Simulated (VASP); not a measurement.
Write the native input for VASP 6.6.1 that does the following.

```
Task                   : single point
Functional             : PBE
Dispersion             : D4
Potentials or basis    : VASP PAW PBE potentials, release 64 (B, N)
Cutoff                 : 600 eV
k mesh                 : 12 × 12 × 6
Occupations            : gaussian, width 0.05 eV
Spin                   : no spin polarisation
Dipole correction      : no
Further INCAR settings : ALGO = Normal; EDIFF = 1e-06; NBANDS = 16
```

The structure of BN lies in POSCAR:

```
BN
1.0
    2.5021866667      0.0000000000      0.0000000000
   -1.2510933333      2.1669568000      0.0000000000
    0.0000000000      0.0000000000      4.3132532871
B N
2 2
Direct
    0.6666666667      0.3333333333      0.0000000000
    0.3333333333      0.6666666667      0.5000000000
    0.6666666667      0.3333333333      0.3750000000
    0.3333333333      0.6666666667      0.8750000000
```

One way to write it, as run:

INCAR

```
SYSTEM = BN
PREC     = Accurate       ! precision mode
ENCUT    = 600            ! plane-wave cutoff, eV
EDIFF    = 1E-6           ! SCF threshold, eV
ISMEAR   = 0              ! smearing method
SIGMA    = 0.05           ! smearing width, eV
LREAL    = .False.        ! projectors in reciprocal space
LASPH    = .True.         ! aspherical terms in the spheres
NELM     = 120            ! most SCF steps
ALGO     = Normal         ! electronic algorithm
ISIF     = 2              ! what is computed and relaxed
LWAVE    = .False.        ! write WAVECAR
LCHARG   = .False.        ! write CHGCAR
GGA      = PE             ! functional
IVDW     = 13             ! dispersion correction
NBANDS   = 16             ! bands
GGA_COMPAT= .False.
```

KPOINTS

```
regular mesh
0
Gamma
  12 12 6
  0 0 0
```

Potentials or basis: VASP PAW PBE potentials, release 64 (B, N).

Launch:

```sh
$ cat potpaw_PBE.64/B/POTCAR potpaw_PBE.64/N/POTCAR > POTCAR
$ mpirun -np 1 vasp_std > vasp.out
```

Results of the run:

```json
{
  "Pressure": "3.1 GPa",
  "Largest force": "0.041 eV/Å",
  "Band gap on the k mesh": "5.05 eV (least direct gap 7.29 eV)",
  "Dispersion energy per atom": "-0.240 eV"
}
```

Caveat: the stress differs along the axes, from -24 to 17 GPa.

Wall time 32 s on 1 thread of Intel(R) Xeon(R) Processor (Emerald Rapids), with other jobs on the host, peak memory 0.15 GiB.
